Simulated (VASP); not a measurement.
# AcCuO3 (Pm-3m) in VASP: further runs, part 2 of 3

VASP 6.6.1. Earlier steps stand in the parts before.

**3. Single point, LDA, collinear spin**

This run uses another cell than the first one, of 11.42 Å³/atom.

Input file INCAR:

```
PREC = Accurate ; ENCUT = 520
EDIFF = 1E-7 ; ISMEAR = 0
SIGMA = 0.05 ; LREAL = F
LASPH = T ; NELM = 150
ALGO = Normal ; ISIF = 2
LWAVE = F ; LCHARG = F
ISPIN = 2 ; MAGMOM = 0 2 0 0 0
LORBIT = 11 ; LMAXMIX = 6
GGA = CA ; NBANDS = 32
```

Input file KPOINTS:

```
Automatic mesh
0
Gamma
  5 5 5
```

Input file POSCAR:

```
AcCuO3
1.0
    3.8505772130      0.0000000000      0.0000000000
    0.0000000000      3.8505772130      0.0000000000
    0.0000000000      0.0000000000      3.8505772130
Ac Cu O
1 1 3
Direct
    0.0000000000      0.0000000000      0.0000000000
    0.5000000000      0.5000000000      0.5000000000
    0.5000000000      0.5000000000      0.0000000000
    0.5000000000      0.0000000000      0.5000000000
    0.0000000000      0.5000000000      0.5000000000
```

Potentials or basis: VASP PAW LDA potentials, release 64 (Ac, Cu, O).

Command:

```sh
$ cat potpaw_LDA.64/Ac/POTCAR potpaw_LDA.64/Cu/POTCAR potpaw_LDA.64/O/POTCAR > POTCAR
$ mpirun -np 1 vasp_std > vasp.out
```

OUTCAR:

```text
PREC = Accurate
   ENCUT = 520
   EDIFF = 1E-7
   ISMEAR = 0
   LREAL = F
   LASPH = T
   NELM = 150
   ISIF = 2
   ISPIN = 2
   LORBIT = 11
   GGA = CA

 ion  position               nearest neighbor table
   1  0.000  0.000  0.000-   3 2.72   4 2.72   5 2.72   4 2.72   5 2.72   3 2.72   5 2.72   5 2.72
                             3 2.72   4 2.72   4 2.72   3 2.72
   2  0.500  0.500  0.500-   3 1.93   4 1.93   5 1.93   3 1.93   4 1.93   5 1.93
   3  0.500  0.500  0.000-   2 1.93   2 1.93   1 2.72   1 2.72   1 2.72   1 2.72
   4  0.500  0.000  0.500-   2 1.93   2 1.93   1 2.72   1 2.72   1 2.72   1 2.72
   5  0.000  0.500  0.500-   2 1.93   2 1.93   1 2.72   1 2.72   1 2.72   1 2.72

  LATTYP: Found a simple cubic cell.
 ALAT       =     3.8505772130

  Lattice vectors:

 A1 = (   3.8505772130,   0.0000000000,   0.0000000000)
 A2 = (   0.0000000000,   3.8505772130,   0.0000000000)
 A3 = (   0.0000000000,   0.0000000000,   3.8505772130)

Analysis of symmetry for initial positions (statically):
=====================================================================
 Subroutine PRICEL returns:
 Original cell was already a primitive cell.

 Routine SETGRP: Setting up the symmetry group for a
 simple cubic supercell.

 Subroutine GETGRP returns: Found 48 space group operations
 (whereof 48 operations were pure point group operations)
 out of a pool of 48 trial point group operations.

The static configuration has the point symmetry O_h .

Analysis of symmetry for dynamics (positions and initial velocities):
=====================================================================
 Subroutine PRICEL returns:
 Original cell was already a primitive cell.

 Routine SETGRP: Setting up the symmetry group for a
 simple cubic supercell.

 Subroutine GETGRP returns: Found 48 space group operations
 (whereof 48 operations were pure point group operations)
 out of a pool of 48 trial point group operations.

The dynamic configuration has the point symmetry O_h .

Analysis of structural, dynamic, and magnetic symmetry:
=====================================================================
 Subroutine PRICEL returns:
 Original cell was already a primitive cell.

 Routine SETGRP: Setting up the symmetry group for a
 simple cubic supercell.

 Subroutine GETGRP returns: Found 48 space group operations
 (whereof 48 operations were pure point group operations)
 out of a pool of 48 trial point group operations.

The overall configuration has the point symmetry O_h .

 Subroutine INISYM returns: Found 48 space group operations
 (whereof 48 operations are pure point group operations),
 and found     1 'primitive' translations

----------------------------------------------------------------------------------------

                                     Primitive cell

  volume of cell :      57.0923

  direct lattice vectors                    reciprocal lattice vectors
     3.850577213  0.000000000  0.000000000     0.259701324  0.000000000  0.000000000
     0.000000000  3.850577213  0.000000000     0.000000000  0.259701324  0.000000000
     0.000000000  0.000000000  3.850577213     0.000000000  0.000000000  0.259701324
[... 73 lines left out ...]
   ENCUT  =  520.0 eV  38.22 Ry    6.18 a.u.   7.16  7.16  7.16*2*pi/ulx,y,z
   NELM   =    150;   NELMIN=  2; NELMDL= -5     # of ELM steps
   EDIFF  = 0.1E-06   stopping-criterion for ELM
   LREAL  =      F    real-space projection
   EDIFFG = 0.1E-05   stopping-criterion for IOM
   NSW    =      0    number of steps for IOM
   IBRION =     -1    ionic relax: 0-MD 1-quasi-New 2-CG
   NFREE  =      0    steps in history (QN), initial steepest desc. (CG)
   ISIF   =      2    stress and relaxation
   ISYM   =      2    0-nonsym 1-usesym 2-fastsym
   POTIM  = 0.5000    time-step for ionic-motion
   TEBEG  =    0.0;   TEEND  =   0.0 temperature during run
   PSTRESS=    0.0 pullay stress
   NELECT =      40.0000    total number of electrons
   NUPDOWN=      -1.0000    fix difference up-down
   EMIN   =  10.00;   EMAX   =-10.00  energy-range for DOS
[... 5 lines left out ...]
     AMIX     =   0.40;   BMIX     =  1.00
     AMIX_MAG =   1.60;   BMIX_MAG =  1.00
  volume/ion in A,a.u.               =      11.42        77.06
  Fermi-wavevector in a.u.,A,eV,Ry     =   1.454015  2.747691 28.764902  2.114161
  Thomas-Fermi vector in A             =   2.571215
   LORBIT       =     11    0 simple, 1 ext, 2 COOP (PROOUT), +10 PAW based schemes
   GGA     = CA    functional components
   LHFCALC =     F    Hartree Fock is set to
   AEXX    =    0.0000 exact exchange contribution
   IVDW    =     0    specifies the selected vdW correction
   LEPSILON=     F    determine dielectric tensor
   LRPA    =     F    only Hartree local field effects (RPA)
 spin polarized calculation
 Gauss-broadening in eV      SIGMA  =   0.05
  energy-cutoff  :      520.00
  volume of cell :       57.09
 maximum number of plane-waves:      1551
 NGX is ok and might be reduce to    30
   NGX = 15   NGY = 15   NGZ = 15

 number of electron      39.9999995 magnetization       0.3952724

 Free energy of the ion-electron system (eV)
  ---------------------------------------------------
  ext. energy  EPLUGINS =         0.00000000
  ---------------------------------------------------
  free energy    TOTEN  =       -37.19124087 eV

  energy without entropy =      -37.18997140  energy(sigma->0) =      -37.19060614

 E-fermi :   7.0157     XC(G=0): -12.6630

 val. band max:        6.9454687110   @ k =   0.2000   0.2000   0.0000
 cond. band min:       7.0540139398   @ k =   0.2000   0.2000   0.2000
 fundamental gap:      0.1085452288
 Fermi energy:         7.0156573386

 spin component 1

 k-point     1 :       0.0000    0.0000    0.0000
  band No.  band energies     occupation
      1     -25.6415      1.00000
      2     -11.4136      1.00000
      3      -9.7558      1.00000
      4      -9.7558      1.00000
      5      -5.5223      1.00000
      6      -5.5223      1.00000
[... 339 lines left out ...]
     31      16.0681      0.00000
     32      17.1098      0.00000
 Fermi energy:         7.0156573386

 spin component 2

 k-point     1 :       0.0000    0.0000    0.0000
  band No.  band energies     occupation
      1     -25.6421      1.00000
      2     -11.3140      1.00000
      3      -9.6398      1.00000
      4      -9.6398      1.00000
      5      -5.5199      1.00000
      6      -5.5199      1.00000
[... 339 lines left out ...]
     31      16.0736      0.00000
     32      17.1126      0.00000

------------------------ aborting loop because EDIFF is reached ----------------------------------------

  FORCE on cell =-STRESS in cart. coord.  units (eV):
  Direction    XX          YY          ZZ          XY          YZ          ZX
  --------------------------------------------------------------------------------------
  -------------------------------------------------------------------------------------
  Total        0.3239950      0.3239950      0.3239950     -0.0000000     -0.0000000      0.0000000
  in kB        9.0922507      9.0922507      9.0922507     -0.0000000     -0.0000000      0.0000000
  external PRESSURE =       9.0922507 kB  Pullay stress =       0.0000000 kB

 VOLUME and BASIS-vectors are now :
 -----------------------------------------------------------------------------
  energy-cutoff  :      520.00
  volume of cell :       57.09
      direct lattice vectors                 reciprocal lattice vectors
     3.850577213  0.000000000  0.000000000     0.259701324  0.000000000  0.000000000
     0.000000000  3.850577213  0.000000000     0.000000000  0.259701324  0.000000000
     0.000000000  0.000000000  3.850577213     0.000000000  0.000000000  0.259701324

 POSITION                                       TOTAL-FORCE (eV/Angst)
 -----------------------------------------------------------------------------------
      0.00000      0.00000      0.00000         0.000000      0.000000      0.000000
      1.92529      1.92529      1.92529         0.000000      0.000000      0.000000
      1.92529      1.92529      0.00000         0.000000      0.000000      0.000000
      1.92529      0.00000      1.92529         0.000000      0.000000      0.000000
      0.00000      1.92529      1.92529         0.000000      0.000000      0.000000
 -----------------------------------------------------------------------------------
    total drift:                                0.000000      0.000000     -0.000000

  FREE ENERGIE OF THE ION-ELECTRON SYSTEM (eV)
  ---------------------------------------------------
  free  energy   TOTEN  =       -37.1912408744 eV

  energy  without entropy=      -37.1899714013  energy(sigma->0) =      -37.19060614

 total charge

# of ion       s       p       d       f       tot
--------------------------------------------------
    1        2.043   5.618   0.476   0.189   8.327
    2        0.424   0.585   9.058   0.000  10.067
    3        1.557   3.419   0.000   0.000   4.975
    4        1.557   3.419   0.000   0.000   4.975
    5        1.557   3.419   0.000   0.000   4.975
--------------------------------------------------
tot          7.137  16.460   9.534   0.189  33.320

 magnetization (x)

# of ion       s       p       d       f       tot
--------------------------------------------------
    1       -0.000   0.001  -0.004  -0.002  -0.004
    2        0.000   0.012   0.166   0.000   0.178
    3        0.003   0.063   0.000   0.000   0.066
    4        0.003   0.063   0.000   0.000   0.066
    5        0.003   0.063   0.000   0.000   0.066
--------------------------------------------------
tot          0.008   0.203   0.162  -0.002   0.372
```

OSZICAR:

```text
N       E                     dE             d eps       ncg     rms          rms(c)
DAV:   1     0.405994934161E+03    0.40599E+03   -0.18188E+04  1320   0.154E+03
DAV:   2     0.101005874314E+02   -0.39589E+03   -0.35905E+03  1360   0.373E+02
DAV:   3    -0.433912024844E+02   -0.53492E+02   -0.51790E+02  1696   0.142E+02
DAV:   4    -0.462187979744E+02   -0.28276E+01   -0.28072E+01  2240   0.314E+01
DAV:   5    -0.462955019508E+02   -0.76704E-01   -0.76674E-01  1552   0.443E+00    0.276E+01
DAV:   6    -0.427782890319E+02    0.35172E+01   -0.78146E+01  1832   0.145E+02    0.221E+01
DAV:   7    -0.371159300588E+02    0.56624E+01   -0.23035E+01  1696   0.106E+02    0.118E+01
DAV:   8    -0.372296354630E+02   -0.11371E+00   -0.25921E+00  1576   0.834E+00    0.639E+00
DAV:   9    -0.371893615253E+02    0.40274E-01   -0.14548E-01  2160   0.531E+00    0.672E-01
DAV:  10    -0.371911011258E+02   -0.17396E-02   -0.19601E-02  1856   0.137E+00    0.464E-01
DAV:  11    -0.371912901176E+02   -0.18899E-03   -0.71987E-04  2056   0.528E-01    0.161E-01
DAV:  12    -0.371912828922E+02    0.72254E-05   -0.64590E-04  2008   0.262E-01    0.924E-02
DAV:  13    -0.371912448312E+02    0.38061E-04   -0.89888E-05  1944   0.111E-01    0.220E-02
DAV:  14    -0.371912411131E+02    0.37181E-05   -0.19520E-05  2080   0.382E-02    0.709E-03
DAV:  15    -0.371912409362E+02    0.17690E-06   -0.17064E-06  1928   0.128E-02    0.256E-03
DAV:  16    -0.371912408744E+02    0.61823E-07   -0.12874E-07  1216   0.334E-03
   1 F= -.37191241E+02 E0= -.37190606E+02  d E =-.126947E-02  mag=     0.3952
```

stdout:

```text
POSCAR found type information on POSCAR AcCuO
 POSCAR found :  3 types and       5 ions
 scaLAPACK will be used
 LDA part: xc-table for (Slater(with rela. corr.)+CA(PZ))
 , standard interpolation
 POSCAR, INCAR and KPOINTS ok, starting setup
 FFT: planning ... GRIDC
 FFT: planning ... GRID_SOFT
 FFT: planning ... GRID
 WAVECAR not read
 entering main loop
```

It took 71 s on 1 thread of AMD EPYC 7R43 (Zen 3), shared host; peak memory 0.15 GiB.

Results:

| Item | Value |
| --- | --- |
| Free energy | -37.1912 eV |
| Pressure | 0.9 GPa |
| Net moment | 0.40 μB per cell |
| Site moments | Ac -0.00; Cu +0.18; O +0.07 μB |
| Valence electrons inside the program's atomic spheres | Ac 8.33; Cu 10.07; O 4.97 |

Levels at points of the mesh, in eV from the Fermi level:
Spin up:
```
           k point  band 16  band 17  band 18  band 19  band 20  band 21  band 22  band 23  band 24  band 25
(0.00, 0.00, 0.00)    -2.35    -2.35    -2.35    -0.89    -0.89    -0.89     3.40     3.40     5.84     7.19
```
Spin down:
```
           k point  band 16  band 17  band 18  band 19  band 20  band 21  band 22  band 23  band 24  band 25
(0.00, 0.00, 0.00)    -2.27    -2.27    -2.27    -0.78    -0.78    -0.78     3.40     3.40     5.89     7.19
```

Caveat: a moment this small can come from the mesh or the smearing; spin-orbit coupling is left out, which moves the levels of the heavy elements; semilocal functionals often make such compounds metallic where correlation or magnetic order opens a gap, which also shifts bond lengths. With open d or f shells a metallic result of LDA can be an artefact of self-interaction; +U or a hybrid may open a gap.

[end of part 2 of 3]
